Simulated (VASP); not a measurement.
Crystal: La.

```
La
1.0
    -2.10700    2.10700    2.10700
     2.10700   -2.10700    2.10700
     2.10700    2.10700   -2.10700
La
1
Direct
  0.00000 0.00000 0.00000
```

This isn't the form of La at room conditions, which is double hcp.

```yaml
Program: VASP 6.6.1
Task: relaxation of cell and atoms
Functional: RPBE
Potentials_or_basis: VASP PAW PBE potentials, release 64 (La)
Cutoff: 600 eV
k_mesh: 11 × 11 × 11
Occupations: fermi-dirac, width 0.1 eV
Spin: no spin polarisation
```

At the start: pressure 1.7 GPa; volume 37.42 Å³/atom.

Question: How do energy, volume and symmetry change on relaxing?

Answer: Over 3 steps the energy falls by 13.4 meV/atom and the volume is 40.04 Å³/atom (+7.0 %); space group Im-3m (No. 229, to 0.1 Å) before and after.

Step by step:
```tsv
step	energy change (eV)	largest force (eV/Å)	pressure (GPa)	volume (Å³)
1	0.0000	0.0000	1.73	37.42
2	-0.0132	0.0000	0.23	39.64
3	-0.0134	0.0000	-0.02	40.04
```

Final structure:
```cif
data_structure
_symmetry_space_group_name_H-M 'P 1'
_symmetry_Int_Tables_number 1
_cell_length_a 3.7327
_cell_length_b 3.7327
_cell_length_c 3.7327
_cell_angle_alpha 109.471
_cell_angle_beta 109.471
_cell_angle_gamma 109.471
_cell_volume 40.04
loop_
_atom_site_label
_atom_site_type_symbol
_atom_site_fract_x
_atom_site_fract_y
_atom_site_fract_z
_atom_site_occupancy
La1 La 0.00000 0.00000 0.00000 1
```

Caveat: the PAW data sets were made with another functional, which shifts forces and pressure a little.

Timing: the RPBE cell relaxation behind this needed 2.3 min on one MPI rank of Intel Xeon Platinum 8259CL (Skylake/Cascade Lake). Command: `mpirun -np 1 vasp_std > vasp.out`. The host was shared with other jobs.
